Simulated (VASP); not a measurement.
# CaF2 (Fm-3m) in VASP: further runs, part 2 of 2

VASP 6.6.1.

### Step 3. Relaxation of cell and atoms, PBE

This run uses another cell than the first one, of 13.59 Å³/atom.

INCAR reads:

```
SYSTEM = CaF2
ALGO = Normal
EDIFF = 1E-7
EDIFFG = -0.002
ENCUT = 600
GGA = PE
GGA_COMPAT = .FALSE.
IBRION = 2
ISIF = 3
ISMEAR = 0
LASPH = .TRUE.
LCHARG = .FALSE.
LREAL = .FALSE.
LWAVE = .FALSE.
NELM = 120
NELMIN = 4
NSW = 100
PREC = Accurate
SIGMA = 0.02
```

KPOINTS reads:

```
k-points
0
G
  6 6 6
  0 0 0
```

POSCAR reads:

```
CaF2
1.0
    0.0000000000      2.7316045000      2.7316045000
    2.7316045000      0.0000000000      2.7316045000
    2.7316045000      2.7316045000      0.0000000000
Ca F
1 2
Direct
    0.0000000000      0.0000000000      0.0000000000
    0.2500000000      0.2500000000      0.2500000000
    0.7500000000      0.7500000000      0.7500000000
```

Potentials or basis: VASP PAW PBE potentials, release 64 (Ca_sv, F).

Run with:

```bash
> cat potpaw_PBE.64/Ca_sv/POTCAR potpaw_PBE.64/F/POTCAR > POTCAR
> mpirun -np 1 vasp_std > vasp.out
```

OUTCAR:

```text
SYSTEM = CaF2
   EDIFF = 1E-7
   EDIFFG = -0.002
   ENCUT = 600
   GGA = PE
   IBRION = 2
   ISIF = 3
   ISMEAR = 0
   LASPH = .TRUE.
   LREAL = .FALSE.
   NELM = 120
   NELMIN = 4
   NSW = 100
   PREC = Accurate

 ion  position               nearest neighbor table
   1  0.000  0.000  0.000-   2 2.37   3 2.37   3 2.37   3 2.37   3 2.37   2 2.37   2 2.37   2 2.37

   2  0.250  0.250  0.250-   1 2.37   1 2.37   1 2.37   1 2.37
   3  0.750  0.750  0.750-   1 2.37   1 2.37   1 2.37   1 2.37

  LATTYP: Found a face centered cubic cell.
 ALAT       =     5.4632090000

  Lattice vectors:

 A1 = (   0.0000000000,   2.7316045000,   2.7316045000)
 A2 = (   2.7316045000,   0.0000000000,   2.7316045000)
 A3 = (   2.7316045000,   2.7316045000,   0.0000000000)

Analysis of symmetry for initial positions (statically):
=====================================================================
 Subroutine PRICEL returns:
 Original cell was already a primitive cell.

 Routine SETGRP: Setting up the symmetry group for a
 face centered cubic supercell.

 Subroutine GETGRP returns: Found 48 space group operations
 (whereof 48 operations were pure point group operations)
 out of a pool of 48 trial point group operations.

The static configuration has the point symmetry O_h .

Analysis of symmetry for dynamics (positions and initial velocities):
=====================================================================
 Subroutine PRICEL returns:
 Original cell was already a primitive cell.

 Routine SETGRP: Setting up the symmetry group for a
 face centered cubic supercell.

 Subroutine GETGRP returns: Found 48 space group operations
 (whereof 48 operations were pure point group operations)
 out of a pool of 48 trial point group operations.

The dynamic configuration has the point symmetry O_h .

 Subroutine INISYM returns: Found 48 space group operations
 (whereof 48 operations are pure point group operations),
 and found     1 'primitive' translations

----------------------------------------------------------------------------------------

                                     Primitive cell

  volume of cell :      40.7646

  direct lattice vectors                    reciprocal lattice vectors
     0.000000000  2.731604500  2.731604500    -0.183042604  0.183042604  0.183042604
     2.731604500  0.000000000  2.731604500     0.183042604 -0.183042604  0.183042604
     2.731604500  2.731604500  0.000000000     0.183042604  0.183042604 -0.183042604

  length of vectors
     3.863072131  3.863072131  3.863072131     0.317039090  0.317039090  0.317039090

  position of ions in fractional coordinates (direct lattice)
     0.000000000  0.000000000  0.000000000
     0.250000000  0.250000000  0.250000000
     0.750000000  0.750000000  0.750000000

  ion indices of the primitive-cell ions
   primitive index   ion index
[... 97 lines left out ...]
 conjugate gradient relaxation of ions
 non-spin polarized calculation
 Gauss-broadening in eV      SIGMA  =   0.02
  energy-cutoff  :      600.00
  volume of cell :       40.76
 maximum number of plane-waves:      1380
   NGX = 15   NGY = 15   NGZ = 15

--------------------------------------- Ionic step        1  -------------------------------------------

 number of electron      23.9999989 magnetization

 Free energy of the ion-electron system (eV)
  ---------------------------------------------------
  ext. energy  EPLUGINS =         0.00000000
  ---------------------------------------------------
  free energy    TOTEN  =       -17.33400099 eV

  energy without entropy =      -17.33400099  energy(sigma->0) =      -17.33400099

------------------------ aborting loop because EDIFF is reached ----------------------------------------

  FORCE on cell =-STRESS in cart. coord.  units (eV):
  Direction    XX          YY          ZZ          XY          YZ          ZX
  --------------------------------------------------------------------------------------
  -------------------------------------------------------------------------------------
  Total        0.5838688      0.5838688      0.5838688      0.0000000      0.0000000     -0.0000000
  in kB       22.9478710     22.9478710     22.9478710      0.0000000      0.0000000     -0.0000000
  external PRESSURE =      22.9478710 kB  Pullay stress =       0.0000000 kB

 VOLUME and BASIS-vectors are now :
 -----------------------------------------------------------------------------
  energy-cutoff  :      600.00
  volume of cell :       40.76
      direct lattice vectors                 reciprocal lattice vectors
     0.000000000  2.731604500  2.731604500    -0.183042604  0.183042604  0.183042604
     2.731604500  0.000000000  2.731604500     0.183042604 -0.183042604  0.183042604
     2.731604500  2.731604500  0.000000000     0.183042604  0.183042604 -0.183042604

 POSITION                                       TOTAL-FORCE (eV/Angst)
 -----------------------------------------------------------------------------------
      0.00000      0.00000      0.00000        -0.000000      0.000000      0.000000
      1.36580      1.36580      1.36580        -0.000000     -0.000000     -0.000000
      4.09741      4.09741      4.09741         0.000000      0.000000      0.000000
 -----------------------------------------------------------------------------------
    total drift:                                0.000000     -0.000000      0.000000

  FREE ENERGIE OF THE ION-ELECTRON SYSTEM (eV)
  ---------------------------------------------------
  free  energy   TOTEN  =       -17.3340009901 eV

  energy  without entropy=      -17.3340009901  energy(sigma->0) =      -17.33400099

--------------------------------------- Ionic step        2  -------------------------------------------

 number of electron      24.0000004 magnetization

 Free energy of the ion-electron system (eV)
  ---------------------------------------------------
  ext. energy  EPLUGINS =         0.00000000
  ---------------------------------------------------
  free energy    TOTEN  =       -17.34201187 eV

  energy without entropy =      -17.34201187  energy(sigma->0) =      -17.34201187

 E-fermi :  -1.0341     XC(G=0):  -9.4896

 val. band max:       -1.1209179039   @ k =   0.5000   0.5000   0.0000
 cond. band min:       5.9902982213   @ k =   0.0000   0.0000   0.0000
 fundamental gap:      7.1112161251
 Fermi energy:        -1.0341458944

 k-point     1 :       0.0000    0.0000    0.0000
  band No.  band energies     occupation
      1     -37.2852      2.00000
      2     -20.9863      2.00000
      3     -20.2580      2.00000
      4     -18.2241      2.00000
      5     -18.2241      2.00000
      6     -18.2241      2.00000
[... 281 lines left out ...]
      3     -20.7707      2.00000
      4     -18.3170      2.00000
      5     -18.0924      2.00000
      6     -17.7418      2.00000
[... 8 lines left out ...]
     15       8.5784      0.00000
     16       8.9668      0.00000

------------------------ aborting loop because EDIFF is reached ----------------------------------------

  FORCE on cell =-STRESS in cart. coord.  units (eV):
  Direction    XX          YY          ZZ          XY          YZ          ZX
  --------------------------------------------------------------------------------------
  -------------------------------------------------------------------------------------
  Total       -0.0047682     -0.0047682     -0.0047682     -0.0000000      0.0000000     -0.0000000
  in kB       -0.1822237     -0.1822237     -0.1822237     -0.0000000      0.0000000     -0.0000000
  external PRESSURE =      -0.1822237 kB  Pullay stress =       0.0000000 kB

 VOLUME and BASIS-vectors are now :
 -----------------------------------------------------------------------------
  energy-cutoff  :      600.00
  volume of cell :       41.92
      direct lattice vectors                 reciprocal lattice vectors
     0.000000000  2.757251881  2.757251881    -0.181339980  0.181339980  0.181339980
     2.757251881  0.000000000  2.757251881     0.181339980 -0.181339980  0.181339980
     2.757251881  2.757251881  0.000000000     0.181339980  0.181339980 -0.181339980

 POSITION                                       TOTAL-FORCE (eV/Angst)
 -----------------------------------------------------------------------------------
      5.51450      2.75725      2.75725        -0.000000      0.000000      0.000000
      1.37863      1.37863      1.37863        -0.000000     -0.000000      0.000000
      4.13588      4.13588      4.13588         0.000000      0.000000     -0.000000
 -----------------------------------------------------------------------------------
    total drift:                                0.000000     -0.000000      0.000000

  FREE ENERGIE OF THE ION-ELECTRON SYSTEM (eV)
  ---------------------------------------------------
  free  energy   TOTEN  =       -17.3420118655 eV

  energy  without entropy=      -17.3420118655  energy(sigma->0) =      -17.34201187

 reached required accuracy - stopping structural energy minimisation
```

OSZICAR:

```text
N       E                     dE             d eps       ncg     rms          rms(c)
DAV:   1     0.242351229890E+03    0.24235E+03   -0.15157E+04   512   0.171E+03
DAV:   2    -0.783108658929E+01   -0.25018E+03   -0.24688E+03   648   0.414E+02
DAV:   3    -0.182642986999E+02   -0.10433E+02   -0.10424E+02   640   0.959E+01
[... 19 lines left out ...]
DAV:   6    -0.173420197422E+02   -0.33293E-03   -0.64144E-04   888   0.219E-01    0.201E-02
DAV:   7    -0.173420135122E+02    0.62299E-05   -0.14844E-05   712   0.454E-02    0.689E-03
DAV:   8    -0.173420115073E+02    0.20049E-05   -0.26169E-06   784   0.190E-02    0.161E-03
DAV:   9    -0.173420117851E+02   -0.27775E-06   -0.10090E-07   448   0.363E-03    0.769E-04
DAV:  10    -0.173420118655E+02   -0.80385E-07   -0.19723E-08   256   0.152E-03
   2 F= -.17342012E+02 E0= -.17342012E+02  d E =-.801088E-02
```

Run time: 41 s. Hardware: 1 thread of Intel Xeon 8259CL, shared host; peak memory 0.19 GiB.

Results:

| Quantity | Value |
| --- | --- |
| Free energy | -17.3420 eV |
| Relaxed volume | 13.97 Å³/atom |
| Relaxed cell | a = 3.899 Å, b = 3.899 Å, c = 3.899 Å, α = 60.00°, β = 60.00°, γ = 60.00° |
| Space group after relaxing (to 0.1 Å) | Fm-3m (No. 225) |
| Energy gained by relaxing | 2.7 meV/atom |
| Ionic steps | 2 |
| Pressure after relaxing | 0.0 GPa |
| Band gap on the k mesh | 7.11 eV (least direct gap 7.36 eV) |

Step by step:
| step | energy change (eV) | largest force (eV/Å) | pressure (GPa) | volume (Å³) |
| --- | --- | --- | --- | --- |
| 1 | 0.0000 | 0.0000 | 2.29 | 40.76 |
| 2 | -0.0080 | 0.0000 | -0.02 | 41.92 |

Final structure:
```
Ca F
1.0
     0.00000    2.75725    2.75725
     2.75725    0.00000    2.75725
     2.75725    2.75725    0.00000
Ca F
1 2
Direct
  0.00000 0.00000 0.00000
  0.25000 0.25000 0.25000
  0.75000 0.75000 0.75000
```

A k mesh can miss the band edges. Zero-point motion and thermal expansion aren't in these numbers.

### Step 4. Relaxation of cell and atoms, PBE

INCAR reads:

```
PREC = Accurate
ENCUT = 600
EDIFF = 1E-7
ISMEAR = 0
SIGMA = 0.01
LREAL = F
LASPH = T
NELM = 120
ALGO = Normal
ISIF = 3
LWAVE = F
LCHARG = F
GGA = PE
IBRION = 2
NSW = 80
EDIFFG = -0.001
GGA_COMPAT = F
NELMIN = 4
```

KPOINTS reads:

```
Automatic mesh
0
Gamma
  8 8 8
```

POSCAR reads:

```
CaF2
1.0
    0.0000000000      2.7553991304      2.7553991304
    2.7553991304      0.0000000000      2.7553991304
    2.7553991304      2.7553991304      0.0000000000
Ca F
1 2
Direct
    0.0000000000      0.0000000000      0.0000000000
    0.2500000000      0.2500000000      0.2500000000
    0.7500000000      0.7500000000      0.7500000000
```

Potentials or basis: VASP PAW PBE potentials, release 64 (Ca_sv, F).

Run with:

```bash
> cat potpaw_PBE.64/Ca_sv/POTCAR potpaw_PBE.64/F/POTCAR > POTCAR
> mpirun -np 1 vasp_std > vasp.out
```

OUTCAR:

```text
PREC = Accurate
   ENCUT = 600
   EDIFF = 1E-7
   ISMEAR = 0
   LREAL = F
   LASPH = T
   NELM = 120
   ISIF = 3
   GGA = PE
   IBRION = 2
   NSW = 80
   EDIFFG = -0.001
   NELMIN = 4

 ion  position               nearest neighbor table
   1  0.000  0.000  0.000-   3 2.39   3 2.39   3 2.39   2 2.39   2 2.39   2 2.39   3 2.39   2 2.39

   2  0.250  0.250  0.250-   1 2.39   1 2.39   1 2.39   1 2.39
   3  0.750  0.750  0.750-   1 2.39   1 2.39   1 2.39   1 2.39

  LATTYP: Found a face centered cubic cell.
 ALAT       =     5.5107982608

  Lattice vectors:

 A1 = (   0.0000000000,   2.7553991304,   2.7553991304)
 A2 = (   2.7553991304,   0.0000000000,   2.7553991304)
 A3 = (   2.7553991304,   2.7553991304,   0.0000000000)

Analysis of symmetry for initial positions (statically):
=====================================================================
 Subroutine PRICEL returns:
 Original cell was already a primitive cell.

 Routine SETGRP: Setting up the symmetry group for a
 face centered cubic supercell.

 Subroutine GETGRP returns: Found 48 space group operations
 (whereof 48 operations were pure point group operations)
[... 174 lines left out ...]
  -------------------------------------------------------------------------------------
  Total        0.0280888      0.0280888      0.0280888     -0.0000000      0.0000000      0.0000000
  in kB        1.0756251      1.0756251      1.0756251     -0.0000000      0.0000000      0.0000000
  external PRESSURE =       1.0756251 kB  Pullay stress =       0.0000000 kB
[... 135 lines left out ...]
--------------------------------------- Ionic step        5  -------------------------------------------

 number of electron      24.0000004 magnetization

 Free energy of the ion-electron system (eV)
  ---------------------------------------------------
  ext. energy  EPLUGINS =         0.00000000
  ---------------------------------------------------
  free energy    TOTEN  =       -17.34476235 eV

  energy without entropy =      -17.34476235  energy(sigma->0) =      -17.34476235

 E-fermi :  -1.0273     XC(G=0):  -9.4924

 val. band max:       -1.1182168824   @ k =   0.5000   0.5000   0.0000
 cond. band min:       5.9964094245   @ k =   0.0000   0.0000   0.0000
 fundamental gap:      7.1146263069
 Fermi energy:        -1.0272742069

 k-point     1 :       0.0000    0.0000    0.0000
  band No.  band energies     occupation
      1     -37.2795      2.00000
      2     -20.9849      2.00000
      3     -20.2557      2.00000
      4     -18.2185      2.00000
      5     -18.2185      2.00000
      6     -18.2185      2.00000
[... 433 lines left out ...]
      3     -20.8195      2.00000
      4     -18.2772      2.00000
      5     -18.0677      2.00000
      6     -17.8291      2.00000
[... 8 lines left out ...]
     15       8.5586      0.00000
     16       9.0078      0.00000

 [... further k-points ...]

------------------------ aborting loop because EDIFF is reached ----------------------------------------

  FORCE on cell =-STRESS in cart. coord.  units (eV):
  Direction    XX          YY          ZZ          XY          YZ          ZX
  --------------------------------------------------------------------------------------
  -------------------------------------------------------------------------------------
  Total       -0.0020077     -0.0020077     -0.0020077      0.0000000      0.0000000      0.0000000
  in kB       -0.0767731     -0.0767731     -0.0767731      0.0000000      0.0000000      0.0000000
  external PRESSURE =      -0.0767731 kB  Pullay stress =       0.0000000 kB
[... 18 lines left out ...]
  FREE ENERGIE OF THE ION-ELECTRON SYSTEM (eV)
  ---------------------------------------------------
  free  energy   TOTEN  =       -17.3447623487 eV

  energy  without entropy=      -17.3447623487  energy(sigma->0) =      -17.34476235

 reached required accuracy - stopping structural energy minimisation
```

OSZICAR:

```text
N       E                     dE             d eps       ncg     rms          rms(c)
DAV:   1     0.240345147467E+03    0.24035E+03   -0.14915E+04   928   0.170E+03
DAV:   2    -0.800967165704E+01   -0.24835E+03   -0.24320E+03  1208   0.411E+02
[... 34 lines left out ...]
   4 F= -.17344762E+02 E0= -.17344762E+02  d E =-.179074E-04
       N       E                     dE             d eps       ncg     rms          rms(c)
DAV:   1    -0.173447642618E+02   -0.26098E-05   -0.44432E-05  1048   0.701E-02    0.105E-02
DAV:   2    -0.173447624939E+02    0.17680E-05   -0.86331E-06   952   0.239E-02    0.248E-03
DAV:   3    -0.173447623187E+02    0.17521E-06   -0.27121E-07  1088   0.667E-03    0.113E-03
DAV:   4    -0.173447623487E+02   -0.30042E-07   -0.24737E-07  1408   0.389E-03
   5 F= -.17344762E+02 E0= -.17344762E+02  d E =-.185369E-04
```

CONTCAR:

```text
CaF2
   1.00000000000000
    -0.0000000000000000    2.7567233079758187    2.7567233079758187
     2.7567233079758187   -0.0000000000000000    2.7567233079758187
     2.7567233079758187    2.7567233079758187   -0.0000000000000000
  Ca              F
     1     2
Direct
     0.0000000000000000    0.0000000000000000    0.0000000000000000
     0.2500000000000000    0.2500000000000000    0.2500000000000000
     0.7500000000000000    0.7500000000000000    0.7500000000000000

  0.00000000E+00  0.00000000E+00  0.00000000E+00
  0.00000000E+00  0.00000000E+00  0.00000000E+00
  0.00000000E+00  0.00000000E+00  0.00000000E+00
```

Run time: 88 s. Hardware: 1 thread of Intel Xeon 8259CL, shared host; peak memory 0.19 GiB.

What came out:

```yaml
Free_energy: -17.3448 eV
Relaxed_volume: 13.97 Å³/atom
Relaxed_cell: a = 3.899 Å, b = 3.899 Å, c = 3.899 Å, α = 60.00°, β = 60.00°, γ = 60.00°
Space_group_after_relaxing_to_0.1_Å: Fm-3m (No. 225)
Energy_gained_by_relaxing: 0.0 meV/atom
Ionic_steps: 5
Pressure_after_relaxing: 0.0 GPa
Band_gap_on_the_k_mesh: 7.11 eV (least direct gap 7.37 eV)
```

Final structure:
```xyz
3
Lattice="0.0000 2.7567 2.7567 2.7567 0.0000 2.7567 2.7567 2.7567 0.0000" Properties=species:S:1:pos:R:3 pbc="T T T"
Ca    0.0000    0.0000    0.0000
F     1.3784    1.3784    1.3784
F     4.1351    4.1351    4.1351
```

Levels at points of the mesh, in eV from the valence-band top:
| k point | band 8 | band 9 | band 10 | band 11 | band 12 | band 13 | band 14 | band 15 | band 16 |
| --- | --- | --- | --- | --- | --- | --- | --- | --- | --- |
| (0.00, 0.00, 0.00) | -2.02 | -2.02 | -0.25 | -0.25 | -0.25 | 7.11 | 9.06 | 9.06 | 11.01 |
| (0.50, 0.00, 0.00) | -1.45 | -1.26 | -1.20 | -0.82 | -0.82 | 9.26 | 9.26 | 9.56 | 10.59 |
| (0.50, 0.50, 0.00) | -1.61 | -1.61 | -0.35 | -0.35 | 0.00 | 8.04 | 9.36 | 9.93 | 10.68 |

A k mesh can miss the band edges.

### Step 5. The runs side by side

| task | cell | k mesh | smearing | gap on the mesh (eV) | pressure (GPa) | relaxed volume (Å³/atom) |
| --- | --- | --- | --- | --- | --- | --- |
| single point | a = 3.897 Å, angles 60.0°, 3 atoms | 8 × 8 × 8 | gaussian 0.01 eV | 7.12 | 0.2 | - |
| relaxation of cell and atoms | relaxed from a = 3.863 Å, angles 60.0°, 3 atoms | 6 × 6 × 6 | gaussian 0.02 eV | 7.11 | 0.0 | 13.97 |
| relaxation of cell and atoms | relaxed from a = 3.897 Å, angles 60.0°, 3 atoms | 8 × 8 × 8 | gaussian 0.01 eV | 7.11 | 0.0 | 13.97 |

Alike in all rows: level PBE; potentials or basis VASP PAW PBE potentials, release 64 (Ca_sv, F); no spin polarisation; cutoff (eV) 600.

Total energies depend on the potentials used, so only differences within one code and one set of settings carry meaning.
